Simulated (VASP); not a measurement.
# Cu in VASP: single point with PBEsol

Aim: the single point of Cu with PBEsol.

Everything below comes from runs of VASP 6.6.1. Logs are shortened: lines on timing, memory, paths and dates and some standing lists are left out, and cuts for length are marked.

### Step 1. The cell of the first run

The cell holds a slab with vacuum, 19 atoms: a = 2.520 Å, b = 6.666 Å, c = 27.344 Å, α = 90.00°, β = 90.00°, γ = 100.89°.

### Step 2. Single point, PBEsol

INCAR

```
SYSTEM = Cu
  PREC = Accurate
  ENCUT = 520
  EDIFF = 1E-6
  ISMEAR = 0
  SIGMA = 0.1
  LREAL = Auto
  LASPH = .TRUE.
  NELM = 80
  ALGO = Normal
  ISIF = 2
  LWAVE = .FALSE.
  LCHARG = .FALSE.
  LDIPOL = .TRUE.
  IDIPOL = 3
  DIPOL = 0.5 0.5 0.500
  GGA = PS
  ISYM = 0
  NBANDS = 120
  LUSENCCL = .FALSE.
```

KPOINTS

```
Automatic mesh
0
G
  14 6 1
  0 0 0
```

POSCAR

```
Cu
1.0
    2.5196845595      0.0000000000      0.0000000000
   -1.2598422798      6.5463325142      0.0000000000
    0.0000000000      0.0000000000     27.3438829672
Cu
19
Direct
    0.1851851852      0.3703703704      0.2742843805
    0.3703703704      0.7407407407      0.2993638938
    0.5555555556      0.1111111111      0.3244434071
    0.7407407407      0.4814814815      0.3495229203
    0.9259259259      0.8518518519      0.3746024336
    0.1111111111      0.2222222222      0.3996819469
    0.2962962963      0.5925925926      0.4247614602
    0.4814814815      0.9629629630      0.4498409734
    0.6666666667      0.3333333333      0.4749204867
    0.8518518519      0.7037037037      0.5000000000
    0.0370370370      0.0740740741      0.5250795133
    0.2222222222      0.4444444444      0.5501590266
    0.4074074074      0.8148148148      0.5752385398
    0.5925925926      0.1851851852      0.6003180531
    0.7777777778      0.5555555556      0.6253975664
    0.9629629630      0.9259259259      0.6504770797
    0.1481481481      0.2962962963      0.6755565929
    0.3333333333      0.6666666667      0.7006361062
    0.5185185185      0.0370370370      0.7257156195
```

Potentials or basis: VASP PAW PBE potentials, release 64 (Cu).

On the command line:

```bash
$ cat potpaw_PBE.64/Cu/POTCAR > POTCAR
$ mpirun -np 1 vasp_std > vasp.out
```

OUTCAR:

```text
SYSTEM = Cu
   PREC = Accurate
   ENCUT = 520
   EDIFF = 1E-6
   ISMEAR = 0
   LREAL = Auto
   LASPH = .TRUE.
   NELM = 80
   ISIF = 2
   GGA = PS
   ISYM = 0

 ion  position               nearest neighbor table
   1  0.185  0.370  0.274-   4 2.52   4 2.52   2 2.52   3 2.52   3 2.52
   2  0.370  0.741  0.299-   4 2.52   4 2.52   5 2.52   5 2.52   1 2.52   3 2.52
   3  0.556  0.111  0.324-   5 2.52   5 2.52   6 2.52   6 2.52   4 2.52   2 2.52   1 2.52   1 2.52

   4  0.741  0.481  0.350-   2 2.52   2 2.52   1 2.52   1 2.52   3 2.52   5 2.52   6 2.52   6 2.52
                             7 2.52   7 2.52
   5  0.926  0.852  0.375-   3 2.52   3 2.52   8 2.52   8 2.52   2 2.52   2 2.52   6 2.52   4 2.52
                             7 2.52   7 2.52
   6  0.111  0.222  0.400-   8 2.52   8 2.52   3 2.52   9 2.52   9 2.52   3 2.52   5 2.52   7 2.52
                             4 2.52   4 2.52
   7  0.296  0.593  0.425-  10 2.52  10 2.52   9 2.52   9 2.52   8 2.52   6 2.52   5 2.52   5 2.52
                             4 2.52   4 2.52
   8  0.481  0.963  0.450-   6 2.52   6 2.52   5 2.52   5 2.52   7 2.52   9 2.52  10 2.52  10 2.52
                            11 2.52  11 2.52
   9  0.667  0.333  0.475-   6 2.52   6 2.52   7 2.52   7 2.52   8 2.52  11 2.52  10 2.52  11 2.52
                            12 2.52  12 2.52
  10  0.852  0.704  0.500-  13 2.52   7 2.52   7 2.52  13 2.52  11 2.52   9 2.52   8 2.52  12 2.52
                            12 2.52   8 2.52
  11  0.037  0.074  0.525-  14 2.52  14 2.52  13 2.52  13 2.52  12 2.52   9 2.52  10 2.52   9 2.52
                             8 2.52   8 2.52
  12  0.222  0.444  0.550-  14 2.52  14 2.52  15 2.52  15 2.52  13 2.52  11 2.52  10 2.52  10 2.52
                             9 2.52   9 2.52
  13  0.407  0.815  0.575-  10 2.52  11 2.52  10 2.52  11 2.52  12 2.52  14 2.52  15 2.52  15 2.52
                            16 2.52  16 2.52
  14  0.593  0.185  0.600-  12 2.52  12 2.52  17 2.52  11 2.52  11 2.52  17 2.52  13 2.52  15 2.52
                            16 2.52  16 2.52
  15  0.778  0.556  0.625-  18 2.52  18 2.52  17 2.52  12 2.52  17 2.52  12 2.52  16 2.52  14 2.52
                            13 2.52  13 2.52
  16  0.963  0.926  0.650-  18 2.52  18 2.52  19 2.52  19 2.52  17 2.52  15 2.52  14 2.52  14 2.52
                            13 2.52  13 2.52
  17  0.148  0.296  0.676-  14 2.52  14 2.52  15 2.52  15 2.52  16 2.52  18 2.52  19 2.52  19 2.52

  18  0.333  0.667  0.701-  16 2.52  16 2.52  15 2.52  15 2.52  19 2.52  17 2.52
  19  0.519  0.037  0.726-  16 2.52  16 2.52  18 2.52  17 2.52  17 2.52

IMPORTANT INFORMATION: All symmetrisations will be switched off!
NOSYMM: (Re-)initialisation of all symmetry stuff for point group C_1.

----------------------------------------------------------------------------------------

                                     Primitive cell

  volume of cell :     451.0290

  direct lattice vectors                    reciprocal lattice vectors
     2.519684559  0.000000000  0.000000000     0.396875076  0.076378644 -0.000000000
    -1.259842280  6.546332514  0.000000000     0.000000000  0.152757288  0.000000000
     0.000000000  0.000000000 27.343882967     0.000000000 -0.000000000  0.036571251

  length of vectors
     2.519684559  6.666458727 27.343882967     0.404157795  0.152757288  0.036571251
[... 164 lines left out ...]
   AEXX    =    0.0000 exact exchange contribution
   IVDW    =     0    specifies the selected vdW correction
   LEPSILON=     F    determine dielectric tensor
   LRPA    =     F    only Hartree local field effects (RPA)
 non-spin polarized calculation
 Gauss-broadening in eV      SIGMA  =   0.10
  energy-cutoff  :      520.00
  volume of cell :      451.03
 maximum number of plane-waves:     12197
   NGX =  9   NGY = 25   NGZ =101

 dipolmoment           0.000000      0.000000      0.000000 electrons x Angstroem

 number of electron     208.9999977 magnetization

 dipolmoment           0.000000      0.000000     -0.000000 electrons x Angstroem

 Free energy of the ion-electron system (eV)
  ---------------------------------------------------
  ext. energy  EPLUGINS =         0.00000000
  ---------------------------------------------------
  free energy    TOTEN  =       -77.90513759 eV

  energy without entropy =      -77.87116806  energy(sigma->0) =      -77.88815282

 E-fermi :   1.4546     XC(G=0):  -7.0231

 val. band max:        1.4424108934   @ k =  -0.1429   0.3333   0.0000
 cond. band min:       1.4584530199   @ k =   0.1429   0.5000   0.0000
 fundamental gap:      0.0160421265
 Fermi energy:         1.4546388796

 k-point     1 :       0.0000    0.0000    0.0000
  band No.  band energies     occupation
      1      -8.0526      2.00000
      2      -7.4116      2.00000
      3      -6.4308      2.00000
      4      -5.2648      2.00000
      5      -4.8620      2.00000
      6      -4.8611      2.00000
[... 2845 lines left out ...]
    115       3.8767      0.00000
    116       4.4125      0.00000

 [... further k-points ...]

 [bands above 116 left out]

------------------------ aborting loop because EDIFF is reached ----------------------------------------

 vacuum level on the upper side and lower side of the slab       (xc-potential included)        -0.187        -0.186

  FORCE on cell =-STRESS in cart. coord.  units (eV):
  Direction    XX          YY          ZZ          XY          YZ          ZX
  --------------------------------------------------------------------------------------
  -------------------------------------------------------------------------------------
  Total       -3.8246578     -4.1098663     -1.8354037     -0.2002891     -0.2327770     -0.0289263
  in kB      -13.5862232    -14.5993612     -6.5198523     -0.7114814     -0.8268870     -0.1027541
  external PRESSURE =     -11.5684789 kB  Pullay stress =       0.0000000 kB

 VOLUME and BASIS-vectors are now :
 -----------------------------------------------------------------------------
  energy-cutoff  :      520.00
  volume of cell :      451.03
      direct lattice vectors                 reciprocal lattice vectors
     2.519684559  0.000000000  0.000000000     0.396875076  0.076378644 -0.000000000
    -1.259842280  6.546332514  0.000000000     0.000000000  0.152757288  0.000000000
     0.000000000  0.000000000 27.343882967     0.000000000 -0.000000000  0.036571251

 POSITION                                       TOTAL-FORCE (eV/Angst)
 -----------------------------------------------------------------------------------
     -0.00000      2.42457      7.50000         0.001209      0.071538      0.496258
      0.00000      4.84914      8.18577         0.000496     -0.031897      0.163167
      1.25984      0.72737      8.87154        -0.000844     -0.066479     -0.288205
      1.25984      3.15194      9.55731         0.001007      0.004920     -0.307271
      1.25984      5.57651     10.24309         0.000181      0.055551     -0.188355
     -0.00000      1.45474     10.92886        -0.000376     -0.003844      0.065731
[... 11 lines left out ...]
     -0.00000      4.36422     19.15811        -0.001220      0.033399     -0.163158
      1.25984      0.24246     19.84388        -0.000152     -0.069950     -0.497344
 -----------------------------------------------------------------------------------
    total drift:                                0.001506     -0.005910      0.000389

  FREE ENERGIE OF THE ION-ELECTRON SYSTEM (eV)
  ---------------------------------------------------
  free  energy   TOTEN  =       -77.9051375875 eV

  energy  without entropy=      -77.8711680598  energy(sigma->0) =      -77.88815282

 vacuum level on the upper side and lower side of the slab         5.813         5.813
```

Run time: 6.5 min. Hardware: 1 × NVIDIA H100 80GB with 1 thread of Intel Xeon 8481C, shared host; peak memory 2.3 GiB.

What came out:

```yaml
Free_energy: -77.9051 eV
Largest_force: 0.502 eV/Å
Band_gap_on_the_k_mesh: zero (an odd number of electrons rules out a gap without spin polarisation)
```

Forces in eV/Å, atoms in the order of the input:
```
Cu   0.001  0.072  0.496
Cu   0.000 -0.032  0.163
Cu  -0.001 -0.066 -0.288
Cu   0.001  0.005 -0.307
Cu   0.000  0.056 -0.188
Cu   0.000 -0.004  0.066
Cu   0.003 -0.018 -0.001
Cu  -0.001 -0.005 -0.021
Cu  -0.001 -0.005  0.035
Cu  -0.001  0.000  0.000
Cu   0.002  0.004 -0.036
Cu   0.001  0.004  0.021
Cu  -0.003  0.017  0.001
Cu   0.002  0.003 -0.065
Cu  -0.002 -0.056  0.189
Cu   0.000 -0.004  0.308
Cu   0.000  0.067  0.288
Cu  -0.001  0.033 -0.163
Cu   0.000 -0.070 -0.497
```

Caveat: the PAW data sets were made with another functional, which shifts forces and pressure a little.
